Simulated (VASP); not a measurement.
Write the native input for VASP 6.6.1 that does the following.

```
Task                   : single point
Functional             : PBE
Potentials or basis    : VASP PAW PBE potentials, release 64 (Zr_sv, B)
Cutoff                 : 500 eV
k mesh                 : 8 × 8 × 9
Occupations            : gaussian, width 0.018 eV
Spin                   : no spin polarisation
Dipole correction      : no
Further INCAR settings : ALGO = Normal; EDIFF = 1e-06; NBANDS = 14
```

The structure of ZrB lies in POSCAR:

```
ZrB
1.0
    3.3062878900      0.0000000000      0.0000000000
    0.0000000000      3.3548418900      0.0000000000
    0.0000000000      0.0000000000      2.9433425900
Zr B
1 1
Direct
    0.0000000000      0.5000000000      0.1430201400
    0.5000000000      0.0000000000      0.7684669200
```

One way to write it, as run:

INCAR

```
SYSTEM = ZrB
PREC     = Accurate       ! precision mode
ENCUT    = 500            ! plane-wave cutoff, eV
EDIFF    = 1E-6           ! SCF threshold, eV
ISMEAR   = 0              ! smearing method
SIGMA    = 0.018000000000000002 ! smearing width, eV
LREAL    = .False.        ! projectors in reciprocal space
LASPH    = .True.         ! aspherical terms in the spheres
NELM     = 120            ! most SCF steps
ALGO     = Normal         ! electronic algorithm
ISIF     = 2              ! what is computed and relaxed
LWAVE    = .False.        ! write WAVECAR
LCHARG   = .True.         ! write CHGCAR
GGA      = PE             ! functional
LELF     = .True.         ! ELF
LVHAR    = .True.       
NBANDS   = 14             ! bands
GGA_COMPAT= .False.
```

KPOINTS

```
Automatic mesh
0
Gamma
  8 8 9
  0 0 0
```

Potentials or basis: VASP PAW PBE potentials, release 64 (Zr_sv, B).

The run is started by

```sh
$ cat potpaw_PBE.64/Zr_sv/POTCAR potpaw_PBE.64/B/POTCAR > POTCAR
$ mpirun -np 1 vasp_std > vasp.out
```

It gave:

* Pressure: -16.2 GPa
* Largest force: 0.207 eV/Å
* Band gap on the k mesh: zero (an odd number of electrons rules out a gap without spin polarisation)

Caveat: the cell stands under tension; an odd number of electrons without spin polarisation forces a metal; a magnetic or distorted state may lie lower.

Wall time 26 s on 1 thread of Intel Xeon 8481C, on a shared host, peak memory 0.18 GiB.
